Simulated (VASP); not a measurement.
# AlSi16 (a cell with a defect) in VASP: single point with PBEsol

Aim: the single point of AlSi16 (a cell with a defect) with PBEsol.

All numbers are computed with VASP 6.6.1; they aren't measurements. Logs are shortened: lines on timing, memory, paths and dates and some standing lists are left out, and cuts for length are marked.

### Step 1. The cell of the first run

The cell holds a defect, 17 atoms: a = 7.679 Å, b = 7.679 Å, c = 7.679 Å, α = 60.00°, β = 60.00°, γ = 60.00°.

### Step 2. Single point, PBEsol, collinear spin

File INCAR:

```
PREC = Accurate
ENCUT = 520
EDIFF = 1E-6
ISMEAR = 0
SIGMA = 0.05
LREAL = Auto
LASPH = True
NELM = 150
ALGO = Normal
ISIF = 2
LWAVE = False
LCHARG = False
ISPIN = 2
MAGMOM = 0 0 0 0 0 0 0 0 0 0 0 0 0 0 0 0 1
LORBIT = 11
GGA = PS
NBANDS = 52
```

File KPOINTS:

```
regular mesh
0
Gamma
  2 2 2
```

File POSCAR:

```
AlSi16
1.0
    0.0000000000      5.4300000000      5.4300000000
    5.4300000000      0.0000000000      5.4300000000
    5.4300000000      5.4300000000      0.0000000000
Si Al
16 1
Direct
    0.0020331412     -0.0124186993      0.0051436013
    0.1237634346      0.1104706799      0.1414254715
    0.0028316090     -0.0098484345      0.5034487727
    0.1237551404      0.1104650034      0.6242362734
    0.0013741677      0.4912943820      0.0051252465
    0.1326485881      0.6127752778      0.1272239940
    0.0013815992      0.4913023768      0.5020787480
    0.1236006573      0.6280680455      0.6241148062
    0.5045798545     -0.0124430032      0.0050827112
    0.6273039609      0.1166999278      0.1279363226
    0.5045900292     -0.0124394956      0.5026582146
    0.6408143119      0.1104939523      0.6242979348
    0.5036442822      0.4876611148      0.0042845887
    0.6265573515      0.6127967172      0.1272234911
    0.5045541625      0.4912399243      0.5020355175
    0.6265582629      0.6127933892      0.6332958291
    0.2529005268      1.2399558716      0.7535127068
```

Potentials or basis: VASP PAW PBE potentials, release 64 (Si, Al).

Launch:

```console
> cat potpaw_PBE.64/Si/POTCAR potpaw_PBE.64/Al/POTCAR > POTCAR
> mpirun -np 1 vasp_std > vasp.out
```

OUTCAR:

```text
PREC = Accurate
   ENCUT = 520
   EDIFF = 1E-6
   ISMEAR = 0
   LREAL = Auto
   LASPH = True
   NELM = 150
   ISIF = 2
   ISPIN = 2
   LORBIT = 11
   GGA = PS

 ion  position               nearest neighbor table
   1  0.002  0.988  0.005-  10 2.35   6 2.35   2 2.39   4 2.39  17 2.73
   2  0.124  0.110  0.141-   3 2.27   9 2.39   5 2.39   1 2.39  17 2.43
   3  0.003  0.990  0.503-  12 2.27   2 2.27   4 2.27   8 2.27
   4  0.124  0.110  0.624-   3 2.27  11 2.39   7 2.39   1 2.39  17 2.43
   5  0.001  0.491  0.005-  14 2.35   6 2.35   2 2.39   8 2.39  17 2.73
   6  0.133  0.613  0.127-  13 2.33   1 2.35   5 2.35   7 2.35
   7  0.001  0.491  0.502-  16 2.35   6 2.35   4 2.39   8 2.39  17 2.73
   8  0.124  0.628  0.624-   3 2.27  15 2.39   5 2.39   7 2.39  17 2.43
   9  0.505  0.988  0.005-  10 2.35  14 2.35  12 2.39   2 2.39  17 2.73
  10  0.627  0.117  0.128-  13 2.33   9 2.35  11 2.35   1 2.35
  11  0.505  0.988  0.503-  10 2.35  16 2.35  12 2.39   4 2.39  17 2.73
  12  0.641  0.110  0.624-   3 2.27  15 2.39   9 2.39  11 2.39  17 2.43
  13  0.504  0.488  0.004-  10 2.33  14 2.33  16 2.33   6 2.33
  14  0.627  0.613  0.127-  13 2.33   9 2.35  15 2.35   5 2.35
  15  0.505  0.491  0.502-  14 2.35  16 2.35  12 2.39   8 2.39  17 2.73
  16  0.627  0.613  0.633-  13 2.33  11 2.35  15 2.35   7 2.35
  17  0.253  0.240  0.754-   4 2.43   2 2.43  12 2.43   8 2.43  15 2.73   5 2.73   7 2.73   1 2.73
                             9 2.73  11 2.73

  LATTYP: Found a face centered cubic cell.
 ALAT       =    10.8600000000

  Lattice vectors:

 A1 = (   0.0000000000,   5.4300000000,   5.4300000000)
 A2 = (   5.4300000000,   0.0000000000,   5.4300000000)
 A3 = (   5.4300000000,   5.4300000000,   0.0000000000)

Analysis of symmetry for initial positions (statically):
=====================================================================
 Subroutine PRICEL returns:
 Original cell was already a primitive cell.

 Routine SETGRP: Setting up the symmetry group for a
 face centered cubic supercell.

 Subroutine GETGRP returns: Found  1 space group operations
 (whereof  1 operations were pure point group operations)
 out of a pool of 48 trial point group operations.

The static configuration has the point symmetry C_1 .

Analysis of symmetry for dynamics (positions and initial velocities):
=====================================================================
 Subroutine PRICEL returns:
 Original cell was already a primitive cell.

 Routine SETGRP: Setting up the symmetry group for a
 face centered cubic supercell.

 Subroutine GETGRP returns: Found  1 space group operations
 (whereof  1 operations were pure point group operations)
 out of a pool of 48 trial point group operations.

The dynamic configuration has the point symmetry C_1 .

Analysis of structural, dynamic, and magnetic symmetry:
=====================================================================
 Subroutine PRICEL returns:
 Original cell was already a primitive cell.

 Routine SETGRP: Setting up the symmetry group for a
 face centered cubic supercell.

 Subroutine GETGRP returns: Found  1 space group operations
 (whereof  1 operations were pure point group operations)
 out of a pool of 48 trial point group operations.

The overall configuration has the point symmetry C_1 .

 Subroutine INISYM returns: Found  1 space group operations
 (whereof  1 operations are pure point group operations),
 and found     1 'primitive' translations

----------------------------------------------------------------------------------------

                                     Primitive cell

  volume of cell :     320.2060

  direct lattice vectors                    reciprocal lattice vectors
     0.000000000  5.430000000  5.430000000    -0.092081031  0.092081031  0.092081031
     5.430000000  0.000000000  5.430000000     0.092081031 -0.092081031  0.092081031
     5.430000000  5.430000000  0.000000000     0.092081031  0.092081031 -0.092081031

  length of vectors
     7.679179644  7.679179644  7.679179644     0.159489025  0.159489025  0.159489025

  position of ions in fractional coordinates (direct lattice)
     0.002033141  0.987581301  0.005143601
     0.123763435  0.110470680  0.141425471
     0.002831609  0.990151565  0.503448773
     0.123755140  0.110465003  0.624236273
     0.001374168  0.491294382  0.005125247
     0.132648588  0.612775278  0.127223994
[... 9 lines left out ...]
     0.626558263  0.612793389  0.633295829
     0.252900527  0.239955872  0.753512707

  ion indices of the primitive-cell ions
   primitive index   ion index
                 1           1
                 2           2
                 3           3
                 4           4
                 5           5
                 6           6
[... 9 lines left out ...]
                16          16
                17          17

----------------------------------------------------------------------------------------

 KPOINTS: regular mesh

Automatic generation of k-mesh.
 Grid dimensions read from file:
 generate k-points for:    2    2    2

 Generating k-lattice:

  Cartesian coordinates                     Fractional coordinates (reciprocal lattice)
    -0.046040516  0.046040516  0.046040516     0.500000000  0.000000000  0.000000000
     0.046040516 -0.046040516  0.046040516     0.000000000  0.500000000  0.000000000
     0.046040516  0.046040516 -0.046040516     0.000000000  0.000000000  0.500000000

  Length of vectors
     0.079744512  0.079744512  0.079744512

  Shift w.r.t. Gamma in fractional coordinates (k-lattice)
     0.000000000  0.000000000  0.000000000

 Subroutine IBZKPT returns following result:
 ===========================================

 Found      8 irreducible k-points:

 Following reciprocal coordinates:
            Coordinates               Weight
  0.000000  0.000000  0.000000      1.000000
  0.500000  0.000000  0.000000      1.000000
  0.000000  0.500000  0.000000      1.000000
  0.000000  0.000000  0.500000      1.000000
  0.500000  0.500000  0.500000      1.000000
  0.500000  0.500000  0.000000      1.000000
  0.000000  0.500000  0.500000      1.000000
  0.500000  0.000000  0.500000      1.000000
   k-points           NKPTS =      8   k-points in BZ     NKDIM =      8   number of bands    NBANDS=     52
   number of dos      NEDOS =    301   number of ions     NIONS =     17
   total plane-waves  NPLWV = 216000
   dimension x,y,z NGX =    60 NGY =   60 NGZ =   60
   dimension x,y,z NGXF=   120 NGYF=  120 NGZF=  120
   ions per type =              16   1
   NGX,Y,Z   is equivalent  to a cutoff of  12.99, 12.99, 12.99 a.u.
   NGXF,Y,Z  is equivalent  to a cutoff of  25.98, 25.98, 25.98 a.u.
 SYSTEM =  unknown system
   PREC   = accura    normal or accurate (medium, high low for compatibility)
   ISTART =      0    job   : 0-new  1-cont  2-samecut
   ICHARG =      2    charge: 1-file 2-atom 10-const
   ISPIN  =      2    spin polarized calculation?
   LNONCOLLINEAR =      F non collinear calculations
   LSORBIT =      F    spin-orbit coupling
   LASPH  =      T    aspherical Exc in radial PAW
   ENCUT  =  520.0 eV  38.22 Ry    6.18 a.u.  14.28 14.28 14.28*2*pi/ulx,y,z
   NELM   =    150;   NELMIN=  2; NELMDL= -5     # of ELM steps
   EDIFF  = 0.1E-05   stopping-criterion for ELM
   LREAL  =      T    real-space projection
   EDIFFG = 0.1E-04   stopping-criterion for IOM
   NSW    =      0    number of steps for IOM
   IBRION =     -1    ionic relax: 0-MD 1-quasi-New 2-CG
   NFREE  =      0    steps in history (QN), initial steepest desc. (CG)
   ISIF   =      2    stress and relaxation
   ISYM   =      2    0-nonsym 1-usesym 2-fastsym
   POTIM  = 0.5000    time-step for ionic-motion
   TEBEG  =    0.0;   TEEND  =   0.0 temperature during run
   PSTRESS=    0.0 pullay stress
   NELECT =      67.0000    total number of electrons
   NUPDOWN=      -1.0000    fix difference up-down
   EMIN   =  10.00;   EMAX   =-10.00  energy-range for DOS
   EFERMI =   0.00;   METHOD = LEGACY
   ISMEAR =     0;   SIGMA  =   0.05  broadening in eV -4-tet -1-fermi 0-gaus
   EFERMI_NEDOS =   21; number of points for ismear=-14 and -15
   IALGO  =     38    algorithm
   IMIX   =      4    mixing-type and parameters
     AMIX     =   0.40;   BMIX     =  1.00
     AMIX_MAG =   1.60;   BMIX_MAG =  1.00
  volume/ion in A,a.u.               =      18.84       127.11
  Fermi-wavevector in a.u.,A,eV,Ry     =   0.971904  1.836632 12.852022  0.944597
  Thomas-Fermi vector in A             =   2.102159
   LORBIT       =     11    0 simple, 1 ext, 2 COOP (PROOUT), +10 PAW based schemes
   GGA     = PS    functional components
   LHFCALC =     F    Hartree Fock is set to
   AEXX    =    0.0000 exact exchange contribution
   IVDW    =     0    specifies the selected vdW correction
   LEPSILON=     F    determine dielectric tensor
   LRPA    =     F    only Hartree local field effects (RPA)
 spin polarized calculation
 Gauss-broadening in eV      SIGMA  =   0.05
  energy-cutoff  :      520.00
  volume of cell :      320.21
 maximum number of plane-waves:      8646
 NGX is ok and might be reduce to    60

 number of electron      67.0000000 magnetization      -0.0192820

 number of electron      67.0000000 magnetization       0.0018462

 Free energy of the ion-electron system (eV)
  ---------------------------------------------------
  ext. energy  EPLUGINS =         0.00000000
  ---------------------------------------------------
  free energy    TOTEN  =       -92.54609390 eV

  energy without entropy =      -92.53904173  energy(sigma->0) =      -92.54256781

 E-fermi :   6.7540     XC(G=0):  -9.7878

 val. band max:        6.7538158118   @ k =   0.0000   0.0000   0.0000
 cond. band min:       6.7541109658   @ k =   0.0000   0.0000   0.0000
 fundamental gap:      0.0002951540
 Fermi energy:         6.7539634117

 spin component 1

 k-point     1 :       0.0000    0.0000    0.0000
  band No.  band energies     occupation
      1      -6.0705      1.00000
      2      -3.6049      1.00000
      3      -3.5871      1.00000
      4      -3.5868      1.00000
      5      -3.5860      1.00000
      6      -2.4571      1.00000
[... 373 lines left out ...]
     44      10.2428      0.00000
     45      10.3910      0.00000
 Fermi energy:         6.7539634117

 spin component 2

 k-point     1 :       0.0000    0.0000    0.0000
  band No.  band energies     occupation
      1      -6.0703      1.00000
      2      -3.6048      1.00000
      3      -3.5870      1.00000
      4      -3.5867      1.00000
      5      -3.5859      1.00000
      6      -2.4570      1.00000
[... 373 lines left out ...]
     44      10.2430      0.00000
     45      10.3912      0.00000
 [bands above 45 left out]

------------------------ aborting loop because EDIFF is reached ----------------------------------------

  FORCE on cell =-STRESS in cart. coord.  units (eV):
  Direction    XX          YY          ZZ          XY          YZ          ZX
  --------------------------------------------------------------------------------------
  -------------------------------------------------------------------------------------
  Total        7.2442004      7.2444666      7.2410655     -0.0153503     -0.0023672      0.0003635
  in kB       36.2469569     36.2482892     36.2312715     -0.0768067     -0.0118444      0.0018189
  external PRESSURE =      36.2421725 kB  Pullay stress =       0.0000000 kB

 VOLUME and BASIS-vectors are now :
 -----------------------------------------------------------------------------
  energy-cutoff  :      520.00
  volume of cell :      320.21
      direct lattice vectors                 reciprocal lattice vectors
     0.000000000  5.430000000  5.430000000    -0.092081031  0.092081031  0.092081031
     5.430000000  0.000000000  5.430000000     0.092081031 -0.092081031  0.092081031
     5.430000000  5.430000000  0.000000000     0.092081031  0.092081031 -0.092081031

 POSITION                                       TOTAL-FORCE (eV/Angst)
 -----------------------------------------------------------------------------------
      5.39050      0.03897      5.37361        -0.003156      0.002782      0.020884
      1.36780      1.43998      1.27189         0.001209      0.010218     -0.015504
      8.11025      2.74910      5.39190        -0.002941      0.003036     -0.002622
      3.98943      4.06159      1.27182        -0.010199     -0.000936     -0.014268
      2.69556      0.03529      2.67519        -0.019427     -0.000770      0.007320
      4.01820      1.41111      4.04765         0.011707     -0.010776     -0.017351
[... 9 lines left out ...]
      6.76626      6.84101      6.72968        -0.016255     -0.008151      0.009900
      5.39453      5.46482      2.67621         0.009641     -0.010876      0.004751
 -----------------------------------------------------------------------------------
    total drift:                               -0.003206      0.003467     -0.004546

  FREE ENERGIE OF THE ION-ELECTRON SYSTEM (eV)
  ---------------------------------------------------
  free  energy   TOTEN  =       -92.5460938985 eV

  energy  without entropy=      -92.5390417289  energy(sigma->0) =      -92.54256781

 total charge

# of ion       s       p       d       tot
------------------------------------------
    1        0.744   0.927   0.000   1.671
    2        0.759   0.948   0.000   1.707
    3        0.763   0.987   0.000   1.750
    4        0.759   0.948   0.000   1.707
    5        0.744   0.927   0.000   1.670
    6        0.747   0.947   0.000   1.694
[... 9 lines left out ...]
   16        0.747   0.947   0.000   1.694
   17        0.506   0.337   0.000   0.842
--------------------------------------------------
tot         12.492  15.433   0.000  27.925

 magnetization (x)

# of ion       s       p       d       tot
------------------------------------------
    1        0.000  -0.000   0.000   0.000
    2       -0.000   0.000   0.000   0.000
    3       -0.000  -0.000   0.000  -0.000
    4       -0.000   0.000   0.000   0.000
    5        0.000  -0.000   0.000   0.000
    6       -0.000   0.000   0.000   0.000
[... 9 lines left out ...]
   16       -0.000   0.000   0.000   0.000
   17       -0.000  -0.000   0.000  -0.000
--------------------------------------------------
tot          0.000   0.000   0.000   0.000
```

Run time: 5.9 min. Hardware: 1 thread of AMD EPYC 9R14 (Zen 4), shared host; peak memory 0.66 GiB.

Results:

| Property | Result |
| --- | --- |
| Free energy | -92.5461 eV |
| Pressure | 3.6 GPa |
| Largest force | 0.024 eV/Å |
| Net moment | 0.00 μB per cell |
| Valence electrons inside the program's atomic spheres | Si 1.67, 1.71, 1.75, 1.69, 1.70 (each value once); Al 0.84 |

Forces on the atoms (eV/Å):
```
Si  -0.003  0.003  0.021
Si   0.001  0.010 -0.016
Si  -0.003  0.003 -0.003
Si  -0.010 -0.001 -0.014
Si  -0.019 -0.001  0.007
Si   0.012 -0.011 -0.017
Si   0.001  0.020  0.007
Si   0.002 -0.003 -0.002
Si   0.001 -0.017 -0.002
Si   0.000  0.000  0.004
Si   0.017 -0.001 -0.003
Si  -0.016  0.015  0.002
Si   0.010 -0.010  0.009
Si   0.007  0.016  0.009
Si   0.005 -0.005 -0.017
Si  -0.016 -0.008  0.010
Al   0.010 -0.011  0.005
```

Levels at points of the mesh, in eV from the Fermi level:
Spin up:
```
           k point  band 29  band 30  band 31  band 32  band 33  band 34  band 35  band 36  band 37  band 38
(0.00, 0.00, 0.00)    -1.64    -1.64    -0.65    -0.65    -0.65    -0.20    -0.20    -0.20     0.00     0.00
(0.50, 0.00, 0.00)    -1.47    -1.47    -1.31    -1.31    -0.55     0.25     0.56     0.56     0.88     0.89
(0.00, 0.50, 0.00)    -1.47    -1.47    -1.30    -1.30    -0.55     0.26     0.57     0.57     0.88     0.88
(0.00, 0.00, 0.50)    -1.47    -1.47    -1.31    -1.30    -0.55     0.25     0.56     0.56     0.88     0.89
(0.50, 0.50, 0.50)    -1.47    -1.47    -1.31    -1.30    -0.55     0.25     0.56     0.56     0.88     0.89
(0.50, 0.50, 0.00)    -2.05    -1.93    -1.93    -1.80    -0.20     0.22     1.13     1.44     1.44     1.48
(0.00, 0.50, 0.50)    -2.05    -1.93    -1.93    -1.80    -0.20     0.22     1.13     1.44     1.44     1.48
(0.50, 0.00, 0.50)    -2.05    -1.93    -1.93    -1.80    -0.20     0.22     1.13     1.44     1.44     1.48
```
Spin down:
```
           k point  band 30  band 31  band 32  band 33  band 34  band 35  band 36  band 37
(0.00, 0.00, 0.00)    -1.64    -0.65    -0.65    -0.65    -0.20    -0.20    -0.20     0.00
(0.50, 0.00, 0.00)    -1.47    -1.31    -1.31    -0.55     0.25     0.56     0.56     0.88
(0.00, 0.50, 0.00)    -1.47    -1.30    -1.30    -0.55     0.26     0.57     0.57     0.88
(0.00, 0.00, 0.50)    -1.47    -1.31    -1.30    -0.55     0.25     0.56     0.56     0.88
(0.50, 0.50, 0.50)    -1.47    -1.31    -1.30    -0.55     0.25     0.56     0.56     0.88
(0.50, 0.50, 0.00)    -1.93    -1.93    -1.80    -0.20     0.22     1.13     1.44     1.44
(0.00, 0.50, 0.50)    -1.93    -1.93    -1.80    -0.20     0.22     1.13     1.44     1.44
(0.50, 0.00, 0.50)    -1.93    -1.93    -1.80    -0.20     0.22     1.13     1.44     1.44
```

Caveat: the k points lie up to 0.50 Å⁻¹ apart; the PAW data sets were made with another functional, which shifts forces and pressure a little.
